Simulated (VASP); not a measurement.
# Al (P6_3/mmc) in VASP: single point with PBE

Aim: the single point of Al with PBE.

Program: VASP 6.6.1. These are calculated values, not measurements. Logs are shortened: lines on timing, memory, paths and dates and some standing lists are left out, and cuts for length are marked.

## 1. The cell of the first run

Symmetry: P6_3/mmc, No. 194, hexagonal system. The conventional cell has a = 3.225 Å, b = 3.225 Å, c = 4.875 Å, α = 90.00°, β = 90.00°, γ = 120.00°. Al (site symmetry -6m2) has 12 Al at 3.07 to 3.22 Å within 4.0 Å.

This isn't the form of Al at room conditions, which is fcc.

## 2. Single point, PBE (In replaced by Al, lengths x 0.911, strained)

Input file INCAR:

```
SYSTEM = Al
  ALGO = Normal
  EDIFF = 1E-6
  ENCUT = 520
  GGA = PE
  ISIF = 2
  ISMEAR = 0
  LASPH = .True.
  LCHARG = .True.
  LELF = .True.
  LREAL = .False.
  LVHAR = .True.
  LWAVE = .False.
  NBANDS = 10
  NELM = 100
  PREC = Accurate
  SIGMA = 0.1
```

Input file KPOINTS:

```
k-points
0
Gamma
  15 15 10
  0 0 0
```

Input file POSCAR:

```
Al
1.0
    3.2248387184      0.0000000000      0.0000000000
   -1.6124193592      2.7927922533      0.0000000000
    0.0000000000      0.0000000000      4.8745640678
Al
2
Direct
    0.3333333300      0.6666666700      0.2500000000
    0.6666666700      0.3333333300      0.7500000000
```

Potentials or basis: VASP PAW PBE potentials, release 64 (Al).

On the command line:

```bash
$ cat potpaw_PBE.64/Al/POTCAR > POTCAR
$ mpirun -np 1 vasp_std > vasp.out
```

OUTCAR:

```text
SYSTEM = Al
   EDIFF = 1E-6
   ENCUT = 520
   GGA = PE
   ISIF = 2
   ISMEAR = 0
   LASPH = .True.
   LREAL = .False.
   NELM = 100
   PREC = Accurate

 ion  position               nearest neighbor table
   1  0.333  0.667  0.250-   2 3.07   2 3.07   2 3.07   2 3.07   2 3.07   2 3.07
   2  0.667  0.333  0.750-   1 3.07   1 3.07   1 3.07   1 3.07   1 3.07   1 3.07

  LATTYP: Found a hexagonal cell.
 ALAT       =     3.2248387184
 C/A-ratio  =     1.5115683274

  Lattice vectors:

 A1 = (   3.2248387184,   0.0000000000,   0.0000000000)
 A2 = (  -1.6124193592,   2.7927922533,   0.0000000000)
 A3 = (   0.0000000000,   0.0000000000,   4.8745640678)

Analysis of symmetry for initial positions (statically):
=====================================================================
 Subroutine PRICEL returns:
 Original cell was already a primitive cell.

 Routine SETGRP: Setting up the symmetry group for a
 hexagonal supercell.

 Subroutine GETGRP returns: Found 24 space group operations
 (whereof 12 operations were pure point group operations)
 out of a pool of 24 trial point group operations.

The static configuration has the point symmetry D_3d.
 The point group associated with its full space group is D_6h.

Analysis of symmetry for dynamics (positions and initial velocities):
=====================================================================
 Subroutine PRICEL returns:
 Original cell was already a primitive cell.

 Routine SETGRP: Setting up the symmetry group for a
 hexagonal supercell.

 Subroutine GETGRP returns: Found 24 space group operations
 (whereof 12 operations were pure point group operations)
 out of a pool of 24 trial point group operations.

The dynamic configuration has the point symmetry D_3d.
 The point group associated with its full space group is D_6h.

 Subroutine INISYM returns: Found 24 space group operations
 (whereof 12 operations are pure point group operations),
 and found     1 'primitive' translations

----------------------------------------------------------------------------------------

                                     Primitive cell

  volume of cell :      43.9018

  direct lattice vectors                    reciprocal lattice vectors
     3.224838718  0.000000000  0.000000000     0.310093027  0.179032293  0.000000000
    -1.612419359  2.792792253  0.000000000     0.000000000  0.358064585  0.000000000
     0.000000000  0.000000000  4.874564068     0.000000000  0.000000000  0.205146550

  length of vectors
     3.224838718  3.224838718  4.874564068     0.358064585  0.358064585  0.205146550

  position of ions in fractional coordinates (direct lattice)
     0.333333330  0.666666670  0.250000000
     0.666666670  0.333333330  0.750000000

  ion indices of the primitive-cell ions
   primitive index   ion index
                 1           1
                 2           2

----------------------------------------------------------------------------------------

 KPOINTS: k-points

Automatic generation of k-mesh.
 Grid dimensions read from file:
 generate k-points for:   15   15   10

 Generating k-lattice:

  Cartesian coordinates                     Fractional coordinates (reciprocal lattice)
     0.020672868  0.011935486  0.000000000     0.066666667  0.000000000  0.000000000
     0.000000000  0.023870972  0.000000000     0.000000000  0.066666667  0.000000000
     0.000000000  0.000000000  0.020514655     0.000000000  0.000000000  0.100000000

  Length of vectors
     0.023870972  0.023870972  0.020514655

  Shift w.r.t. Gamma in fractional coordinates (k-lattice)
     0.000000000  0.000000000  0.000000000

 Subroutine IBZKPT returns following result:
 ===========================================

 Found    162 irreducible k-points:

 Following reciprocal coordinates:
            Coordinates               Weight
  0.000000  0.000000  0.000000      1.000000
  0.066667  0.000000  0.000000      6.000000
  0.133333  0.000000  0.000000      6.000000
  0.200000  0.000000  0.000000      6.000000
  0.266667  0.000000  0.000000      6.000000
  0.333333  0.000000  0.000000      6.000000
[... 16 lines left out ...]
  0.333333  0.200000  0.000000     12.000000
  0.400000  0.200000  0.000000      6.000000
 [... further k-points ...]
   k-points           NKPTS =    162   k-points in BZ     NKDIM =    162   number of bands    NBANDS=     10
   number of dos      NEDOS =    301   number of ions     NIONS =      2
   total plane-waves  NPLWV =  20736
   dimension x,y,z NGX =    24 NGY =   24 NGZ =   36
   dimension x,y,z NGXF=    48 NGYF=   48 NGZF=   72
   ions per type =               2
   NGX,Y,Z   is equivalent  to a cutoff of  12.37, 12.37, 12.28 a.u.
   NGXF,Y,Z  is equivalent  to a cutoff of  24.74, 24.74, 24.56 a.u.
 SYSTEM =  Al
   PREC   = accura    normal or accurate (medium, high low for compatibility)
   ISTART =      0    job   : 0-new  1-cont  2-samecut
   ICHARG =      2    charge: 1-file 2-atom 10-const
   ISPIN  =      1    spin polarized calculation?
   LNONCOLLINEAR =      F non collinear calculations
   LSORBIT =      F    spin-orbit coupling
   LASPH  =      T    aspherical Exc in radial PAW
   ENCUT  =  520.0 eV  38.22 Ry    6.18 a.u.   6.00  6.00  9.06*2*pi/ulx,y,z
   NELM   =    100;   NELMIN=  2; NELMDL= -5     # of ELM steps
   EDIFF  = 0.1E-05   stopping-criterion for ELM
   LREAL  =      F    real-space projection
   EDIFFG = 0.1E-04   stopping-criterion for IOM
   NSW    =      0    number of steps for IOM
   IBRION =     -1    ionic relax: 0-MD 1-quasi-New 2-CG
   NFREE  =      0    steps in history (QN), initial steepest desc. (CG)
   ISIF   =      2    stress and relaxation
   ISYM   =      2    0-nonsym 1-usesym 2-fastsym
   POTIM  = 0.5000    time-step for ionic-motion
   TEBEG  =    0.0;   TEEND  =   0.0 temperature during run
   PSTRESS=    0.0 pullay stress
   NELECT =       6.0000    total number of electrons
   NUPDOWN=      -1.0000    fix difference up-down
   EMIN   =  10.00;   EMAX   =-10.00  energy-range for DOS
   EFERMI =   0.00;   METHOD = LEGACY
   ISMEAR =     0;   SIGMA  =   0.10  broadening in eV -4-tet -1-fermi 0-gaus
   EFERMI_NEDOS =   21; number of points for ismear=-14 and -15
   IALGO  =     38    algorithm
   IMIX   =      4    mixing-type and parameters
     AMIX     =   0.40;   BMIX     =  1.00
     AMIX_MAG =   1.60;   BMIX_MAG =  1.00
  volume/ion in A,a.u.               =      21.95       148.13
  Fermi-wavevector in a.u.,A,eV,Ry     =   0.843266  1.593541  9.675063  0.711097
  Thomas-Fermi vector in A             =   1.958106
   LORBIT       =      0    0 simple, 1 ext, 2 COOP (PROOUT), +10 PAW based schemes
   GGA     = PE    functional components
   LHFCALC =     F    Hartree Fock is set to
   AEXX    =    0.0000 exact exchange contribution
   IVDW    =     0    specifies the selected vdW correction
   LEPSILON=     F    determine dielectric tensor
   LRPA    =     F    only Hartree local field effects (RPA)
 non-spin polarized calculation
 Gauss-broadening in eV      SIGMA  =   0.10
  energy-cutoff  :      520.00
  volume of cell :       43.90
 maximum number of plane-waves:      1203
 NGX is ok and might be reduce to    24

 number of electron       6.0000000 magnetization

 Free energy of the ion-electron system (eV)
  ---------------------------------------------------
  ext. energy  EPLUGINS =         0.00000000
  ---------------------------------------------------
  free energy    TOTEN  =        -6.95114257 eV

  energy without entropy =       -6.94637744  energy(sigma->0) =       -6.94876000

 E-fermi :   5.2663     XC(G=0):  -9.2000

 val. band max:        5.2611678118   @ k =   0.4667   0.0667   0.1000
 cond. band min:       5.2812076023   @ k =   0.3333   0.2000   0.2000
 fundamental gap:      0.0200397905
 Fermi energy:         5.2663411475

 k-point     1 :       0.0000    0.0000    0.0000
  band No.  band energies     occupation
      1      -3.9926      2.00000
      2       2.1207      2.00000
      3       2.1413      2.00000
      4      12.6599      0.00000
      5      12.6599      0.00000
      6      13.8807      0.00000
      7      13.8807      0.00000
      8      15.6736      0.00000
      9      16.3906      0.00000
     10      17.4546      0.00000

 k-point     2 :       0.0667    0.0000    0.0000
  band No.  band energies     occupation
      1      -3.9087      2.00000
      2       2.2044      2.00000
      3       2.2199      2.00000
      4      11.4737      0.00000
      5      12.0791      0.00000
      6      13.6327      0.00000
      7      14.5576      0.00000
      8      16.2991      0.00000
      9      16.6333      0.00000
     10      16.7464      0.00000

 k-point     3 :       0.1333    0.0000    0.0000
  band No.  band energies     occupation
      1      -3.6572      2.00000
      2       2.4549      2.00000
      3       2.4555      2.00000
      4       9.5953      0.00000
      5      11.2574      0.00000
      6      12.9132      0.00000
      7      15.0629      0.00000
      8      15.0687      0.00000
      9      15.4276      0.00000
     10      16.9004      0.00000

 k-point     4 :       0.2000    0.0000    0.0000
  band No.  band energies     occupation
      1      -3.2390      2.00000
      2       2.8473      2.00000
      3       2.8709      2.00000
      4       7.7080      0.00000
      5      10.5331      0.00000
      6      12.1879      0.00000
      7      13.3517      0.00000
      8      13.3702      0.00000
      9      15.3356      0.00000
     10      16.6842      0.00000
[... 222 lines left out ...]
 k-point    22 :       0.2667    0.2000    0.0000
  band No.  band energies     occupation
      1      -0.9232      2.00000
      2       3.9523      2.00000
      3       5.0084      1.99973
      4       5.1668      1.84086
      5       5.3200      0.44769
      6       9.5861      0.00000
      7       9.8869      0.00000
      8      11.0126      0.00000
      9      11.6894      0.00000
     10      15.8475      0.00000

 k-point    23 :       0.3333    0.2000    0.0000
  band No.  band energies     occupation
      1       0.0450      2.00000
      2       2.5551      2.00000
      3       5.0459      1.99817
      4       5.8828      0.00000
      5       6.1351      0.00000
      6       8.3903      0.00000
      7       8.5048      0.00000
      8      10.7876      0.00000
      9      11.3097      0.00000
     10      15.6500      0.00000

 k-point    24 :       0.4000    0.2000    0.0000
  band No.  band energies     occupation
      1       0.9174      2.00000
      2       1.5347      2.00000
      3       4.9597      1.99999
      4       6.5385      0.00000
      5       7.2092      0.00000
      6       7.2910      0.00000
      7       7.6151      0.00000
      8      10.7124      0.00000
      9      11.1948      0.00000
     10      15.5813      0.00000

 [... further k-points ...]
[... 5 lines left out ...]
  --------------------------------------------------------------------------------------
  -------------------------------------------------------------------------------------
  Total       -2.9731289     -2.9731289     -2.6517671      0.0000000      0.0000000      0.0000000
  in kB     -108.5030401   -108.5030401    -96.7750831      0.0000000      0.0000000      0.0000000
  external PRESSURE =    -104.5937211 kB  Pullay stress =       0.0000000 kB

 VOLUME and BASIS-vectors are now :
 -----------------------------------------------------------------------------
  energy-cutoff  :      520.00
  volume of cell :       43.90
      direct lattice vectors                 reciprocal lattice vectors
     3.224838718  0.000000000  0.000000000     0.310093027  0.179032293  0.000000000
    -1.612419359  2.792792253  0.000000000     0.000000000  0.358064585  0.000000000
     0.000000000  0.000000000  4.874564068     0.000000000  0.000000000  0.205146550

 POSITION                                       TOTAL-FORCE (eV/Angst)
 -----------------------------------------------------------------------------------
     -0.00000      1.86186      1.21864        -0.000000      0.000000      0.000000
      1.61242      0.93093      3.65592         0.000000     -0.000000      0.000000
 -----------------------------------------------------------------------------------
    total drift:                                0.000000     -0.000000     -0.000000

  FREE ENERGIE OF THE ION-ELECTRON SYSTEM (eV)
  ---------------------------------------------------
  free  energy   TOTEN  =        -6.9511425691 eV

  energy  without entropy=       -6.9463774383  energy(sigma->0) =       -6.94876000
```

Run time: 13 s. Hardware: 1 thread of Intel Xeon 6975P-C (Granite Rapids), shared host; peak memory 0.18 GiB.

What came out:

| Item | Value |
| --- | --- |
| Free energy | -6.9511 eV |
| Pressure | -10.5 GPa |
| Band gap on the k mesh | zero (bands 3 and 4 overlap by 7.19 eV) |

Caveat: the cell differs from its parent crystal (In replaced by Al, lengths x 0.911, strained); the cell stands under tension.

The gap in the log of VASP goes by the Fermi energy; the results here count the filled bands.